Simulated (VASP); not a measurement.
# AlCo3 (Pm-3m) in VASP: single point with r2SCAN

Aim: the single point of AlCo3 with r2SCAN.

All numbers are computed with VASP 6.6.1; they aren't measurements. Logs are shortened: lines on timing, memory, paths and dates and some standing lists are left out, and cuts for length are marked.

## 1. The cell of the first run

Symmetry: Pm-3m, No. 221, cubic system. Conventional cell: a = 3.586 Å, b = 3.586 Å, c = 3.586 Å, α = 90.00°, β = 90.00°, γ = 90.00°. Within 3.3 Å of Al (site symmetry m-3m) lie 12 Co at 2.54 Å. Within 3.3 Å of Co (site symmetry 4/mmm) lie 4 Al at 2.54 Å and 8 Co at 2.54 Å.

## 2. Single point, r2SCAN, collinear spin, ferromagnetic start

Contents of POSCAR:

```
AlCo3
1.0
    3.5860096020      0.0000000000      0.0000000000
    0.0000000000      3.5860096020      0.0000000000
    0.0000000000      0.0000000000      3.5860096020
Al Co
1 3
Direct
    0.0000000000      0.0000000000      0.0000000000
    0.5000000000      0.5000000000      0.0000000000
    0.5000000000      0.0000000000      0.5000000000
    0.0000000000      0.5000000000      0.5000000000
```

Contents of INCAR.step1:

```
  PREC = Accurate
  ENCUT = 660
  ISMEAR = 0
  SIGMA = 0.1
  LREAL = False
  LASPH = True
  NELM = 200
  ISPIN = 2
  MAGMOM = 0 1.81 1.81 1.81
  LMAXMIX = 4
  NBANDS = 27
  GGA = PE
  ALGO = Normal
  EDIFF = 1E-5
  LWAVE = True
  LCHARG = False
  GGA_COMPAT = False
```

Contents of INCAR.step2:

```
  PREC = Accurate
  ENCUT = 660
  EDIFF = 1E-6
  ISMEAR = 0
  SIGMA = 0.1
  LREAL = False
  LASPH = True
  NELM = 200
  ALGO = Normal
  ISIF = 2
  LWAVE = False
  LCHARG = False
  ISPIN = 2
  MAGMOM = 0 1.81 1.81 1.81
  LORBIT = 11
  LMAXMIX = 4
  METAGGA = R2SCAN
  LMIXTAU = True
  NBANDS = 27
  ISTART = 1
  GGA_COMPAT = False
```

Contents of KPOINTS:

```
Automatic mesh
0
Gamma
  14 14 14
```

Potentials or basis: VASP PAW PBE potentials, release 64 (Al, Co).

On the command line:

```bash
$ cat potpaw_PBE.64/Al/POTCAR potpaw_PBE.64/Co/POTCAR > POTCAR
$ cp INCAR.step1 INCAR
$ mpirun -np 1 vasp_std > vasp.out
$ cp INCAR.step2 INCAR
$ mpirun -np 1 vasp_std > vasp.out
```

OUTCAR:

```text
PREC = Accurate
   ENCUT = 660
   EDIFF = 1E-6
   ISMEAR = 0
   LREAL = False
   LASPH = True
   NELM = 200
   ISIF = 2
   ISPIN = 2
   LORBIT = 11
   METAGGA = R2SCAN
   ISTART = 1

 ion  position               nearest neighbor table
   1  0.000  0.000  0.000-   2 2.54   3 2.54   4 2.54   3 2.54   4 2.54   2 2.54   4 2.54   4 2.54
                             2 2.54   3 2.54   3 2.54   2 2.54
   2  0.500  0.500  0.000-   1 2.54   3 2.54   4 2.54   3 2.54   4 2.54   1 2.54   3 2.54   3 2.54
                             1 2.54   4 2.54   4 2.54   1 2.54
   3  0.500  0.000  0.500-   1 2.54   2 2.54   4 2.54   1 2.54   2 2.54   2 2.54   4 2.54   2 2.54
                             1 2.54   4 2.54   1 2.54   4 2.54
   4  0.000  0.500  0.500-   1 2.54   2 2.54   3 2.54   1 2.54   2 2.54   1 2.54   3 2.54   1 2.54
                             2 2.54   3 2.54   2 2.54   3 2.54

  LATTYP: Found a simple cubic cell.
 ALAT       =     3.5860096020

  Lattice vectors:

 A1 = (   3.5860096020,   0.0000000000,   0.0000000000)
 A2 = (   0.0000000000,   3.5860096020,   0.0000000000)
 A3 = (   0.0000000000,   0.0000000000,   3.5860096020)

Analysis of symmetry for initial positions (statically):
=====================================================================
 Subroutine PRICEL returns:
 Original cell was already a primitive cell.

 Routine SETGRP: Setting up the symmetry group for a
 simple cubic supercell.

 Subroutine GETGRP returns: Found 48 space group operations
 (whereof 48 operations were pure point group operations)
 out of a pool of 48 trial point group operations.

The static configuration has the point symmetry O_h .

Analysis of symmetry for dynamics (positions and initial velocities):
=====================================================================
 Subroutine PRICEL returns:
 Original cell was already a primitive cell.

 Routine SETGRP: Setting up the symmetry group for a
 simple cubic supercell.

 Subroutine GETGRP returns: Found 48 space group operations
 (whereof 48 operations were pure point group operations)
 out of a pool of 48 trial point group operations.

The dynamic configuration has the point symmetry O_h .

Analysis of structural, dynamic, and magnetic symmetry:
=====================================================================
 Subroutine PRICEL returns:
 Original cell was already a primitive cell.

 Routine SETGRP: Setting up the symmetry group for a
 simple cubic supercell.

 Subroutine GETGRP returns: Found 48 space group operations
 (whereof 48 operations were pure point group operations)
 out of a pool of 48 trial point group operations.

The overall configuration has the point symmetry O_h .

 Subroutine INISYM returns: Found 48 space group operations
 (whereof 48 operations are pure point group operations),
 and found     1 'primitive' translations

----------------------------------------------------------------------------------------

                                     Primitive cell

  volume of cell :      46.1142

  direct lattice vectors                    reciprocal lattice vectors
     3.586009602  0.000000000  0.000000000     0.278861495  0.000000000  0.000000000
     0.000000000  3.586009602  0.000000000     0.000000000  0.278861495  0.000000000
     0.000000000  0.000000000  3.586009602     0.000000000  0.000000000  0.278861495

  length of vectors
     3.586009602  3.586009602  3.586009602     0.278861495  0.278861495  0.278861495

  position of ions in fractional coordinates (direct lattice)
     0.000000000  0.000000000  0.000000000
     0.500000000  0.500000000  0.000000000
     0.500000000  0.000000000  0.500000000
     0.000000000  0.500000000  0.500000000

  ion indices of the primitive-cell ions
   primitive index   ion index
                 1           1
                 2           2
                 3           3
                 4           4

----------------------------------------------------------------------------------------

 KPOINTS: Automatic mesh

Automatic generation of k-mesh.
 Grid dimensions read from file:
 generate k-points for:   14   14   14

 Generating k-lattice:

  Cartesian coordinates                     Fractional coordinates (reciprocal lattice)
     0.019918678  0.000000000  0.000000000     0.071428571  0.000000000  0.000000000
     0.000000000  0.019918678  0.000000000     0.000000000  0.071428571  0.000000000
     0.000000000  0.000000000  0.019918678     0.000000000  0.000000000  0.071428571

  Length of vectors
     0.019918678  0.019918678  0.019918678

  Shift w.r.t. Gamma in fractional coordinates (k-lattice)
     0.000000000  0.000000000  0.000000000

 Subroutine IBZKPT returns following result:
 ===========================================

 Found    120 irreducible k-points:

 Following reciprocal coordinates:
            Coordinates               Weight
  0.000000  0.000000  0.000000      1.000000
  0.071429  0.000000  0.000000      6.000000
  0.142857  0.000000  0.000000      6.000000
  0.214286  0.000000  0.000000      6.000000
  0.285714  0.000000  0.000000      6.000000
  0.357143  0.000000  0.000000      6.000000
[... 16 lines left out ...]
  0.285714  0.214286  0.000000     24.000000
  0.357143  0.214286  0.000000     24.000000
 [... further k-points ...]
   k-points           NKPTS =    120   k-points in BZ     NKDIM =    120   number of bands    NBANDS=     27
   number of dos      NEDOS =    301   number of ions     NIONS =      4
   total plane-waves  NPLWV =  27000
   dimension x,y,z NGX =    30 NGY =   30 NGZ =   30
   dimension x,y,z NGXF=    60 NGYF=   60 NGZF=   60
   ions per type =               1   3
   NGX,Y,Z   is equivalent  to a cutoff of  13.91, 13.91, 13.91 a.u.
   NGXF,Y,Z  is equivalent  to a cutoff of  27.82, 27.82, 27.82 a.u.
 SYSTEM =  unknown system
   PREC   = accura    normal or accurate (medium, high low for compatibility)
   ISTART =      1    job   : 0-new  1-cont  2-samecut
   ICHARG =      0    charge: 1-file 2-atom 10-const
   ISPIN  =      2    spin polarized calculation?
   LNONCOLLINEAR =      F non collinear calculations
   LSORBIT =      F    spin-orbit coupling
   LASPH  =      T    aspherical Exc in radial PAW
   ENCUT  =  660.0 eV  48.51 Ry    6.96 a.u.   7.51  7.51  7.51*2*pi/ulx,y,z
   NELM   =    200;   NELMIN=  2; NELMDL=  0     # of ELM steps
   EDIFF  = 0.1E-05   stopping-criterion for ELM
   LREAL  =      F    real-space projection
   EDIFFG = 0.1E-04   stopping-criterion for IOM
   NSW    =      0    number of steps for IOM
   IBRION =     -1    ionic relax: 0-MD 1-quasi-New 2-CG
   NFREE  =      0    steps in history (QN), initial steepest desc. (CG)
   ISIF   =      2    stress and relaxation
   ISYM   =      2    0-nonsym 1-usesym 2-fastsym
   POTIM  = 0.5000    time-step for ionic-motion
   TEBEG  =    0.0;   TEEND  =   0.0 temperature during run
   PSTRESS=    0.0 pullay stress
   NELECT =      30.0000    total number of electrons
   NUPDOWN=      -1.0000    fix difference up-down
   EMIN   =  10.00;   EMAX   =-10.00  energy-range for DOS
   EFERMI =   0.00;   METHOD = LEGACY
   ISMEAR =     0;   SIGMA  =   0.10  broadening in eV -4-tet -1-fermi 0-gaus
   EFERMI_NEDOS =   21; number of points for ismear=-14 and -15
   IALGO  =     38    algorithm
   IMIX   =      4    mixing-type and parameters
     AMIX     =   0.40;   BMIX     =  1.00
     AMIX_MAG =   1.60;   BMIX_MAG =  1.00
  volume/ion in A,a.u.               =      11.53        77.80
  Fermi-wavevector in a.u.,A,eV,Ry     =   1.418525  2.680624 27.377840  2.012214
  Thomas-Fermi vector in A             =   2.539642
   LORBIT       =     11    0 simple, 1 ext, 2 COOP (PROOUT), +10 PAW based schemes
   METAGGA = R2SCAN    functional components
   LHFCALC =     F    Hartree Fock is set to
   AEXX    =    0.0000 exact exchange contribution
   IVDW    =     0    specifies the selected vdW correction
   LEPSILON=     F    determine dielectric tensor
   LRPA    =     F    only Hartree local field effects (RPA)
 spin polarized calculation
 Gauss-broadening in eV      SIGMA  =   0.10
  energy-cutoff  :      660.00
  volume of cell :       46.11
 maximum number of plane-waves:      1800
   NGX = 15   NGY = 15   NGZ = 15

 number of electron      29.9999997 magnetization       4.5514458

 Free energy of the ion-electron system (eV)
  ---------------------------------------------------
  ext. energy  EPLUGINS =         0.00000000
  ---------------------------------------------------
  free energy    TOTEN  =       -47.16186835 eV

  energy without entropy =      -47.15099016  energy(sigma->0) =      -47.15642925

 E-fermi :  10.2995     XC(G=0): -13.7470

 val. band max:       10.2972001630   @ k =   0.5000   0.2143   0.0714
 cond. band min:      10.3061021631   @ k =   0.4286   0.2143   0.0714
 fundamental gap:      0.0089020001
 Fermi energy:        10.2994608681

 spin component 1

 k-point     1 :       0.0000    0.0000    0.0000
  band No.  band energies     occupation
      1      -0.4921      1.00000
      2       4.1078      1.00000
      3       5.1981      1.00000
      4       5.1982      1.00000
      5       5.8750      1.00000
      6       5.8750      1.00000
[... 709 lines left out ...]
     26      22.8334      0.00000
     27      24.1497      0.00000

 [... further k-points ...]

 spin component 2

 k-point     1 :       0.0000    0.0000    0.0000
  band No.  band energies     occupation
      1      -0.7146      1.00000
      2       6.2815      1.00000
      3       6.8760      1.00000
      4       6.8767      1.00000
      5       6.8767      1.00000
      6       7.2100      1.00000
[... 709 lines left out ...]
     26      23.3287      0.00000
     27      24.7875      0.00000

 [... further k-points ...]

------------------------ aborting loop because EDIFF is reached ----------------------------------------

  FORCE on cell =-STRESS in cart. coord.  units (eV):
  Direction    XX          YY          ZZ          XY          YZ          ZX
  --------------------------------------------------------------------------------------
  -------------------------------------------------------------------------------------
  Total       -0.0462614     -0.0462614     -0.0462614     -0.0000000     -0.0000000     -0.0000000
  in kB       -1.6072924     -1.6072924     -1.6072924     -0.0000000     -0.0000000     -0.0000000
  external PRESSURE =      -1.6072924 kB  Pullay stress =       0.0000000 kB

 VOLUME and BASIS-vectors are now :
 -----------------------------------------------------------------------------
  energy-cutoff  :      660.00
  volume of cell :       46.11
      direct lattice vectors                 reciprocal lattice vectors
     3.586009602  0.000000000  0.000000000     0.278861495  0.000000000  0.000000000
     0.000000000  3.586009602  0.000000000     0.000000000  0.278861495  0.000000000
     0.000000000  0.000000000  3.586009602     0.000000000  0.000000000  0.278861495

 POSITION                                       TOTAL-FORCE (eV/Angst)
 -----------------------------------------------------------------------------------
      0.00000      0.00000      0.00000         0.000000      0.000000      0.000000
      1.79300      1.79300      0.00000         0.000000      0.000000      0.000000
      1.79300      0.00000      1.79300         0.000000      0.000000      0.000000
      0.00000      1.79300      1.79300         0.000000      0.000000      0.000000
 -----------------------------------------------------------------------------------
    total drift:                                0.000000      0.000000     -0.000000

  FREE ENERGIE OF THE ION-ELECTRON SYSTEM (eV)
  ---------------------------------------------------
  free  energy   TOTEN  =       -47.1618683456 eV

  energy  without entropy=      -47.1509901555  energy(sigma->0) =      -47.15642925

 total charge

# of ion       s       p       d       tot
------------------------------------------
    1        0.409   0.431   0.000   0.840
    2        0.481   0.550   7.267   8.299
    3        0.481   0.550   7.267   8.299
    4        0.481   0.550   7.267   8.299
--------------------------------------------------
tot          1.854   2.082  21.802  25.738

 magnetization (x)

# of ion       s       p       d       tot
------------------------------------------
    1       -0.001  -0.035   0.000  -0.037
    2        0.014  -0.008   1.587   1.592
    3        0.014  -0.008   1.587   1.592
    4        0.014  -0.008   1.587   1.592
--------------------------------------------------
tot          0.039  -0.059   4.761   4.741
```

Run time: 31 min. Hardware: 1 thread of Oxide Virtual Turin-like, shared host; peak memory 0.39 GiB.

What came out:

```yaml
Free_energy: -47.1619 eV
Pressure: -0.2 GPa
Net_moment: 4.55 μB per cell
Site_moments: Al -0.04; Co +1.59 μB
Valence_electrons_inside_the_program's_atomic_spheres: Al 0.84; Co 8.30
```

Caveat: the PAW data sets were made with another functional, which shifts forces and pressure a little.
